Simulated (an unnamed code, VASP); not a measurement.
## One calculation of MgO, two programs

POSCAR

```
MgO
1.0
    3.4841042127      0.0000000000      0.0000000000
   -1.7420521064      3.0173227576      0.0000000000
    0.0000000000      0.0000000000      4.1856875957
Mg O
2 2
Direct
    0.6666666667      0.3333333333      0.7500000000
    0.3333333333      0.6666666667      0.2500000000
    0.6355960761      0.2711921522      0.2500000000
    0.3022627428      0.6045254855      0.7500000000
```

INCAR.step1

```
SYSTEM = MgO
PREC     = Accurate       ! precision mode
ENCUT    = 920            ! plane-wave cutoff, eV
ISMEAR   = 0              ! smearing method
SIGMA    = 0.05           ! smearing width, eV
LREAL    = .False.        ! projectors in reciprocal space
LASPH    = .True.         ! aspherical terms in the spheres
NELM     = 120            ! most SCF steps
NBANDS   = 24             ! bands
GGA      = PE             ! functional
ALGO     = Normal         ! electronic algorithm
EDIFF    = 1E-5           ! SCF threshold, eV
LWAVE    = .True.         ! write WAVECAR
LCHARG   = .False.        ! write CHGCAR
GGA_COMPAT= .False.
```

File INCAR.step2:

```
SYSTEM = MgO
PREC     = Accurate       ! precision mode
ENCUT    = 920            ! plane-wave cutoff, eV
EDIFF    = 1E-6           ! SCF threshold, eV
ISMEAR   = 0              ! smearing method
SIGMA    = 0.05           ! smearing width, eV
LREAL    = .False.        ! projectors in reciprocal space
LASPH    = .True.         ! aspherical terms in the spheres
NELM     = 120            ! most SCF steps
ALGO     = Normal         ! electronic algorithm
ISIF     = 2              ! what is computed and relaxed
LWAVE    = .False.        ! write WAVECAR
LCHARG   = .True.         ! write CHGCAR
METAGGA  = R2SCAN         ! meta-GGA
LMIXTAU  = .True.       
LELF     = .True.         ! ELF
LVHAR    = .True.       
NBANDS   = 24             ! bands
ISTART   = 1            
GGA_COMPAT= .False.
```

Contents of KPOINTS:

```
regular mesh
0
Gamma
  6 6 6
  0 0 0
```

Input for the unnamed code:

```yaml
crystal:
  lattice:
    - [3.4841042127, 0.0, 0.0]
    - [-1.7420521064, 3.0173227576, 0.0]
    - [0.0, 0.0, 4.1856875957]
  atoms:
    - { symbol: Mg, position: [0.6666666667, 0.3333333333, 0.75] }
    - { symbol: Mg, position: [0.3333333333, 0.6666666667, 0.25] }
    - { symbol: O, position: [0.6355960761, 0.2711921522, 0.25] }
    - { symbol: O, position: [0.3022627428, 0.6045254855, 0.75] }
basis:
  ecutwfc: 500
kpoints:
  mp_grid: { grid: [6, 6, 6] }
hamiltonian:
  xc: r2scan
scf:
  occupations: { method: gaussian, width: 0.05 }
output:
  forces: true
  stress: true
  eigenvalues: true
```

Change from the starting cell: all O atoms moved +0.188 Å, as atom 3 towards its neighbour atom 2 (Mg) at 2.012 Å.

Alike in both runs: task single point; functional r2SCAN; k mesh 6 × 6 × 6; occupations gaussian, width 0.05 eV; no spin polarisation.

|  | VASP | unnamed code |
| --- | --- | --- |
| version | VASP 6.6.1 | unnamed code |
| potentials or method | VASP PAW PBE potentials, release 64 (Mg_sv, O) | scalar-relativistic, plane waves, PAW |
| plane-wave cutoff (eV) | 920 | 500 |
| valence electrons in the cell | 32 | 32 |

|  | VASP | unnamed code | unnamed code less VASP |
| --- | --- | --- | --- |
| gap on the k mesh at the Fermi level (eV) | 4.07 | 4.06 | -0.006 |
| least direct gap on the mesh (eV) | 4.07 | 4.06 | -0.006 |
| pressure (GPa) | 3.8 | 3.2 | -0.58 |
| traceless stress, the component that is largest in VASP (GPa) | 4.17 | 4.05 | -0.118 |
| rms of the force components (eV/Å) | 1.162 | 1.132 | -0.0295 |

VASP's potentials were made for PBE, not for r2SCAN. Atom by atom the forces differ by 0.030 eV/Å (rms over components).

Cost of the runs:

- unnamed code: 10 s of wall time on 1 thread of an Arm Neoverse V2, started by `dft run input.yaml --threads 1 --pin off --max-ram 2560MiB --backend cpu --events-out ev --progress --plain --runs-dir out`.

Each time is that of a single run on a shared host, so it is rough. A time includes anything else that the run computed. The unnamed code was a development build.
